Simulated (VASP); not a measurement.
# KZnF3 (Pm-3m) in VASP: further runs

KZnF3 is run at these levels: PBE, LDA, PBEsol; tasks: single point.

Everything below comes from runs of VASP 6.6.1. Logs are shortened: lines on timing, memory, paths and dates and some standing lists are left out, and cuts for length are marked.

## 1. The cell of the first run

It takes space group Pm-3m (No. 221, cubic). The conventional cell has a = 4.046 Å, b = 4.046 Å, c = 4.046 Å, α = 90.00°, β = 90.00°, γ = 90.00°. K (site symmetry m-3m) has 12 F at 2.86 Å and 8 Zn at 3.50 Å within 3.8 Å. Within 2.7 Å of Zn (site symmetry m-3m) lie 6 F at 2.02 Å. F (site symmetry 4/mmm) has 2 Zn at 2.02 Å within 2.7 Å.

## 2. Single point, PBE

The input, INCAR:

```
SYSTEM = KZnF3
PREC = Accurate ; ENCUT = 600
EDIFF = 1E-6 ; ISMEAR = 0
SIGMA = 0.01 ; LREAL = .False.
LASPH = .True. ; NELM = 120
ALGO = Normal ; ISIF = 2
LWAVE = .False. ; LCHARG = .True.
GGA = PE ; LELF = .True.
LVHAR = .True. ; NBANDS = 29
GGA_COMPAT = .False.
```

The input, KPOINTS:

```
Automatic mesh
0
Gamma
  4 4 4
  0 0 0
```

The input, POSCAR:

```
KZnF3
1.0
    4.0461680383      0.0000000000      0.0000000000
    0.0000000000      4.0461680383      0.0000000000
    0.0000000000      0.0000000000      4.0461680383
K Zn F
1 1 3
Direct
    0.0000000000      0.0000000000      0.0000000000
    0.5000000000      0.5000000000      0.5000000000
    0.5000000000      0.5000000000      0.0000000000
    0.0000000000      0.5000000000      0.5000000000
    0.5000000000      0.0000000000      0.5000000000
```

Potentials or basis: VASP PAW PBE potentials, release 64 (K_sv, Zn, F).

On the command line:

```
$ cat potpaw_PBE.64/K_sv/POTCAR potpaw_PBE.64/Zn/POTCAR potpaw_PBE.64/F/POTCAR > POTCAR
$ mpirun -np 1 vasp_std > vasp.out
```

OUTCAR:

```text
SYSTEM = KZnF3
   PREC = Accurate
   ENCUT = 600
   EDIFF = 1E-6
   ISMEAR = 0
   LREAL = .False.
   LASPH = .True.
   NELM = 120
   ISIF = 2
   GGA = PE

 ion  position               nearest neighbor table
   1  0.000  0.000  0.000-
   2  0.500  0.500  0.500-   3 2.02   4 2.02   5 2.02   3 2.02   5 2.02   4 2.02
   3  0.500  0.500  0.000-   2 2.02   2 2.02
   4  0.000  0.500  0.500-   2 2.02   2 2.02
   5  0.500  0.000  0.500-   2 2.02   2 2.02

  LATTYP: Found a simple cubic cell.
 ALAT       =     4.0461680383

  Lattice vectors:

 A1 = (   4.0461680383,   0.0000000000,   0.0000000000)
 A2 = (   0.0000000000,   4.0461680383,   0.0000000000)
 A3 = (   0.0000000000,   0.0000000000,   4.0461680383)

Analysis of symmetry for initial positions (statically):
=====================================================================
 Subroutine PRICEL returns:
 Original cell was already a primitive cell.

 Routine SETGRP: Setting up the symmetry group for a
 simple cubic supercell.

 Subroutine GETGRP returns: Found 48 space group operations
 (whereof 48 operations were pure point group operations)
 out of a pool of 48 trial point group operations.

The static configuration has the point symmetry O_h .

Analysis of symmetry for dynamics (positions and initial velocities):
=====================================================================
 Subroutine PRICEL returns:
 Original cell was already a primitive cell.

 Routine SETGRP: Setting up the symmetry group for a
 simple cubic supercell.

 Subroutine GETGRP returns: Found 48 space group operations
 (whereof 48 operations were pure point group operations)
 out of a pool of 48 trial point group operations.

The dynamic configuration has the point symmetry O_h .

 Subroutine INISYM returns: Found 48 space group operations
 (whereof 48 operations are pure point group operations),
 and found     1 'primitive' translations

----------------------------------------------------------------------------------------

                                     Primitive cell

  volume of cell :      66.2417

  direct lattice vectors                    reciprocal lattice vectors
     4.046168038  0.000000000  0.000000000     0.247147422  0.000000000  0.000000000
     0.000000000  4.046168038  0.000000000     0.000000000  0.247147422  0.000000000
     0.000000000  0.000000000  4.046168038     0.000000000  0.000000000  0.247147422

  length of vectors
     4.046168038  4.046168038  4.046168038     0.247147422  0.247147422  0.247147422

  position of ions in fractional coordinates (direct lattice)
     0.000000000  0.000000000  0.000000000
     0.500000000  0.500000000  0.500000000
     0.500000000  0.500000000  0.000000000
     0.000000000  0.500000000  0.500000000
     0.500000000  0.000000000  0.500000000

  ion indices of the primitive-cell ions
   primitive index   ion index
                 1           1
                 2           2
                 3           3
                 4           4
                 5           5

----------------------------------------------------------------------------------------

 KPOINTS: Automatic mesh

Automatic generation of k-mesh.
 Grid dimensions read from file:
 generate k-points for:    4    4    4

 Generating k-lattice:

  Cartesian coordinates                     Fractional coordinates (reciprocal lattice)
     0.061786856  0.000000000  0.000000000     0.250000000  0.000000000  0.000000000
     0.000000000  0.061786856  0.000000000     0.000000000  0.250000000  0.000000000
     0.000000000  0.000000000  0.061786856     0.000000000  0.000000000  0.250000000

  Length of vectors
     0.061786856  0.061786856  0.061786856

  Shift w.r.t. Gamma in fractional coordinates (k-lattice)
     0.000000000  0.000000000  0.000000000

 Subroutine IBZKPT returns following result:
 ===========================================

 Found     10 irreducible k-points:

 Following reciprocal coordinates:
            Coordinates               Weight
  0.000000  0.000000  0.000000      1.000000
  0.250000  0.000000  0.000000      6.000000
  0.500000  0.000000  0.000000      3.000000
  0.250000  0.250000  0.000000     12.000000
  0.500000  0.250000  0.000000     12.000000
  0.500000  0.500000  0.000000      3.000000
  0.250000  0.250000  0.250000      8.000000
  0.500000  0.250000  0.250000     12.000000
  0.500000  0.500000  0.250000      6.000000
  0.500000  0.500000  0.500000      1.000000
   k-points           NKPTS =     10   k-points in BZ     NKDIM =     10   number of bands    NBANDS=     29
   number of dos      NEDOS =    301   number of ions     NIONS =      5
   total plane-waves  NPLWV =  32768
   dimension x,y,z NGX =    32 NGY =   32 NGZ =   32
   dimension x,y,z NGXF=    64 NGYF=   64 NGZF=   64
   ions per type =               1   1   3
   NGX,Y,Z   is equivalent  to a cutoff of  13.15, 13.15, 13.15 a.u.
   NGXF,Y,Z  is equivalent  to a cutoff of  26.30, 26.30, 26.30 a.u.
 SYSTEM =  KZnF3
   PREC   = accura    normal or accurate (medium, high low for compatibility)
   ISTART =      0    job   : 0-new  1-cont  2-samecut
   ICHARG =      2    charge: 1-file 2-atom 10-const
   ISPIN  =      1    spin polarized calculation?
   LNONCOLLINEAR =      F non collinear calculations
   LSORBIT =      F    spin-orbit coupling
   LASPH  =      T    aspherical Exc in radial PAW
   ENCUT  =  600.0 eV  44.10 Ry    6.64 a.u.   8.08  8.08  8.08*2*pi/ulx,y,z
   NELM   =    120;   NELMIN=  2; NELMDL= -5     # of ELM steps
   EDIFF  = 0.1E-05   stopping-criterion for ELM
   LREAL  =      F    real-space projection
   EDIFFG = 0.1E-04   stopping-criterion for IOM
   NSW    =      0    number of steps for IOM
   IBRION =     -1    ionic relax: 0-MD 1-quasi-New 2-CG
   NFREE  =      0    steps in history (QN), initial steepest desc. (CG)
   ISIF   =      2    stress and relaxation
   ISYM   =      2    0-nonsym 1-usesym 2-fastsym
   POTIM  = 0.5000    time-step for ionic-motion
   TEBEG  =    0.0;   TEEND  =   0.0 temperature during run
   PSTRESS=    0.0 pullay stress
   NELECT =      42.0000    total number of electrons
   NUPDOWN=      -1.0000    fix difference up-down
   EMIN   =  10.00;   EMAX   =-10.00  energy-range for DOS
   EFERMI =   0.00;   METHOD = LEGACY
   ISMEAR =     0;   SIGMA  =   0.01  broadening in eV -4-tet -1-fermi 0-gaus
   EFERMI_NEDOS =   21; number of points for ismear=-14 and -15
   IALGO  =     38    algorithm
   IMIX   =      4    mixing-type and parameters
     AMIX     =   0.40;   BMIX     =  1.00
     AMIX_MAG =   1.60;   BMIX_MAG =  1.00
  volume/ion in A,a.u.               =      13.25        89.40
  Fermi-wavevector in a.u.,A,eV,Ry     =   1.406417  2.657742 26.912432  1.978008
  Thomas-Fermi vector in A             =   2.528779
   LORBIT       =      0    0 simple, 1 ext, 2 COOP (PROOUT), +10 PAW based schemes
   GGA     = PE    functional components
   LHFCALC =     F    Hartree Fock is set to
   AEXX    =    0.0000 exact exchange contribution
   IVDW    =     0    specifies the selected vdW correction
   LEPSILON=     F    determine dielectric tensor
   LRPA    =     F    only Hartree local field effects (RPA)
 non-spin polarized calculation
 Gauss-broadening in eV      SIGMA  =   0.01
  energy-cutoff  :      600.00
  volume of cell :       66.24
 maximum number of plane-waves:      2272
   NGX = 17   NGY = 17   NGZ = 17

 number of electron      42.0000060 magnetization

 Free energy of the ion-electron system (eV)
  ---------------------------------------------------
  ext. energy  EPLUGINS =         0.00000000
  ---------------------------------------------------
  free energy    TOTEN  =       -20.26454408 eV

  energy without entropy =      -20.26454408  energy(sigma->0) =      -20.26454408

 E-fermi :  -0.6517     XC(G=0):  -9.8937

 val. band max:       -0.7289761095   @ k =   0.5000   0.5000   0.5000
 cond. band min:       3.0722701377   @ k =   0.0000   0.0000   0.0000
 fundamental gap:      3.8012462471
 Fermi energy:        -0.6516837581

 k-point     1 :       0.0000    0.0000    0.0000
  band No.  band energies     occupation
      1     -27.8344      2.00000
      2     -22.3656      2.00000
      3     -21.7350      2.00000
      4     -21.7350      2.00000
      5     -11.3214      2.00000
      6     -11.3214      2.00000
[... 21 lines left out ...]
     28      10.2944      0.00000
     29      13.4401      0.00000

 k-point     2 :       0.2500    0.0000    0.0000
  band No.  band energies     occupation
      1     -27.8232      2.00000
      2     -22.2970      2.00000
      3     -21.7981      2.00000
      4     -21.7316      2.00000
      5     -11.3200      2.00000
      6     -11.2987      2.00000
[... 21 lines left out ...]
     28      10.4444      0.00000
     29      13.0041      0.00000

 k-point     3 :       0.5000    0.0000    0.0000
  band No.  band energies     occupation
      1     -27.8119      2.00000
      2     -22.2062      2.00000
      3     -21.8832      2.00000
      4     -21.7282      2.00000
      5     -11.3184      2.00000
      6     -11.2757      2.00000
[... 21 lines left out ...]
     28      11.5640      0.00000
     29      11.8318      0.00000

 k-point     4 :       0.2500    0.2500    0.0000
  band No.  band energies     occupation
      1     -27.8135      2.00000
      2     -22.2230      2.00000
      3     -21.8178      2.00000
      4     -21.7663      2.00000
      5     -11.3534      2.00000
      6     -11.2993      2.00000
[... 149 lines left out ...]
     28      11.3405      0.00000
     29      11.8777      0.00000

 k-point     9 :       0.5000    0.5000    0.2500
  band No.  band energies     occupation
      1     -27.7902      2.00000
      2     -21.9210      2.00000
      3     -21.8903      2.00000
      4     -21.8903      2.00000
      5     -11.4360      2.00000
      6     -11.4360      2.00000
[... 21 lines left out ...]
     28      11.8076      0.00000
     29      11.8096      0.00000

 k-point    10 :       0.5000    0.5000    0.5000
  band No.  band energies     occupation
      1     -27.7846      2.00000
      2     -21.8821      2.00000
      3     -21.8821      2.00000
      4     -21.8821      2.00000
      5     -11.4829      2.00000
      6     -11.4829      2.00000
[... 21 lines left out ...]
     28      11.7968      0.00000
     29      12.7823      0.00000

------------------------ aborting loop because EDIFF is reached ----------------------------------------

  FORCE on cell =-STRESS in cart. coord.  units (eV):
  Direction    XX          YY          ZZ          XY          YZ          ZX
  --------------------------------------------------------------------------------------
  -------------------------------------------------------------------------------------
  Total        2.1022093      2.1022093      2.1022093      0.0000000     -0.0000000      0.0000000
  in kB       50.8457660     50.8457660     50.8457660      0.0000000     -0.0000000      0.0000000
  external PRESSURE =      50.8457660 kB  Pullay stress =       0.0000000 kB

 VOLUME and BASIS-vectors are now :
 -----------------------------------------------------------------------------
  energy-cutoff  :      600.00
  volume of cell :       66.24
      direct lattice vectors                 reciprocal lattice vectors
     4.046168038  0.000000000  0.000000000     0.247147422  0.000000000  0.000000000
     0.000000000  4.046168038  0.000000000     0.000000000  0.247147422  0.000000000
     0.000000000  0.000000000  4.046168038     0.000000000  0.000000000  0.247147422

 POSITION                                       TOTAL-FORCE (eV/Angst)
 -----------------------------------------------------------------------------------
      0.00000      0.00000      0.00000         0.000000      0.000000      0.000000
      2.02308      2.02308      2.02308         0.000000      0.000000      0.000000
      2.02308      2.02308      0.00000         0.000000      0.000000      0.000000
      0.00000      2.02308      2.02308         0.000000      0.000000      0.000000
      2.02308      0.00000      2.02308         0.000000      0.000000      0.000000
 -----------------------------------------------------------------------------------
    total drift:                                0.000000     -0.000000     -0.000000

  FREE ENERGIE OF THE ION-ELECTRON SYSTEM (eV)
  ---------------------------------------------------
  free  energy   TOTEN  =       -20.2645440793 eV

  energy  without entropy=      -20.2645440793  energy(sigma->0) =      -20.26454408
```

Wall time 21 s (1 thread of AMD EPYC 7R43 (Zen 3), shared host); peak memory 0.15 GiB.

What came out:

```
Free energy            : -20.2645 eV
Pressure               : 5.1 GPa
Band gap on the k mesh : 3.80 eV (least direct gap 5.67 eV)
```

Levels at points of the mesh, in eV from the valence-band top:
```csv
k point,band 19,band 20,band 21,band 22,band 23,band 24
"(0.00, 0.00, 0.00)",-1.87,-1.87,-1.87,3.80,8.69,8.69
"(0.50, 0.00, 0.00)",-1.71,-1.71,-1.58,6.58,8.30,9.64
"(0.50, 0.50, 0.00)",-1.80,-1.53,0.00,8.05,10.12,10.16
"(0.50, 0.50, 0.50)",-1.51,0.00,0.00,8.42,8.42,8.42
```

Caveat: the cell stands under pressure.

[end of part 1 of 2]
